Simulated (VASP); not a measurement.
## Ir: single point with LDA

Crystal: Ir.

```
Ir
1.0
     0.00000    1.88176    1.88176
     1.88176    0.00000    1.88176
     1.88176    1.88176    0.00000
Ir
1
Cartesian
  0.0000 0.0000 0.0000
```

| Quantity | Value |
| --- | --- |
| Program | VASP 6.6.1 |
| Task | single point |
| Functional | LDA |
| Potentials or basis | VASP PAW LDA potentials, release 64 (Ir_sv_GW) |
| Cutoff | 560 eV |
| k mesh | 18 × 18 × 18 |
| Occupations | gaussian, width 0.05 eV |
| Spin | no spin polarisation |

The pressure is 16.4 GPa. The band gap on the k mesh is zero (an odd number of electrons rules out a gap without spin polarisation).

Levels at points of the mesh, in eV from the Fermi level:
| k point | band 4 | band 5 | band 6 | band 7 | band 8 | band 9 | band 10 | band 11 | band 12 | band 13 |
| --- | --- | --- | --- | --- | --- | --- | --- | --- | --- | --- |
| (0.00, 0.00, 0.00) | -49.36 | -11.77 | -4.32 | -4.32 | -4.32 | -1.33 | -1.33 | 13.41 | 19.23 | 19.23 |
| (0.50, 0.00, 0.00) | -49.50 | -8.79 | -4.43 | -4.43 | -0.88 | 0.98 | 0.98 | 7.89 | 13.10 | 19.47 |
| (0.50, 0.50, 0.00) | -49.72 | -8.66 | -8.07 | 0.97 | 1.62 | 1.62 | 1.72 | 11.38 | 11.72 | 11.72 |

Run time: 24 s on 1 thread of Intel(R) Xeon(R) Platinum 8488C (Sapphire Rapids), on a shared host, peak memory 0.17 GiB.

Caveat: the cell stands under pressure; spin-orbit coupling is left out, which moves the levels of the heavy elements.
